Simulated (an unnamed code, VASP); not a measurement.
# WSe2: VASP beside the unnamed code

```
W Se
1.0
     3.31520    0.00000    0.00000
    -1.65760    2.87105    0.00000
     0.00000    0.00000   13.71315
W Se
2 4
Direct
  0.33333 0.66667 0.25000
  0.66667 0.33333 0.75000
  0.33333 0.66667 0.62883
  0.66667 0.33333 0.12883
  0.33333 0.66667 0.87117
  0.66667 0.33333 0.37117
```

Alike in both runs: functional r2SCAN; k mesh 9 × 9 × 3; no spin polarisation.

The unnamed code relaxed the structure, and its values are those at the end. VASP's run is a single point on that final structure, the one shown.

|  | VASP | unnamed code |
| --- | --- | --- |
| version | VASP 6.6.1 | unnamed code |
| potentials or method | VASP PAW PBE potentials, release 64 (W_sv, Se) | PAW with the unnamed code's default frozen-core files, scalar-relativistic |
| plane-wave cutoff (eV) | 520 | 500 |
| occupations | gaussian, width 0.01 eV | fixed |
| valence electrons in the cell | 52 | 92 |

|  | VASP | unnamed code | unnamed code less VASP |
| --- | --- | --- | --- |
| pressure (GPa) | 0.3 | 0.0 | -0.30 |
| rms of the force components (eV/Å) | 0.021 | 0.000 | -0.0207 |

VASP's potentials were made for PBE, not for r2SCAN. VASP's potentials hold 52 valence electrons a cell and the unnamed code's 92, so a difference there can come from the potentials and not from the codes.

Spin-orbit coupling is off throughout.

Cost of the runs:

|  | VASP | unnamed code |
| --- | --- | --- |
| wall time | not given | 32 s |
| run on | 1 core | 2 threads |
| processor | AMD EPYC 9R45 (Zen 5) | Intel Xeon 6975P-C (Granite Rapids) |
| launch command | `mpirun -np 1 vasp_std > vasp.out` | `dft run input.yaml --threads 2 --pin off --max-ram 6144MiB --backend cpu --events-out ev --progress --plain --runs-dir out` |

Each time is that of a single run on a shared host, so it is rough. The unnamed code's time covers its whole relaxation, of 7 steps. The unnamed code was a development build.
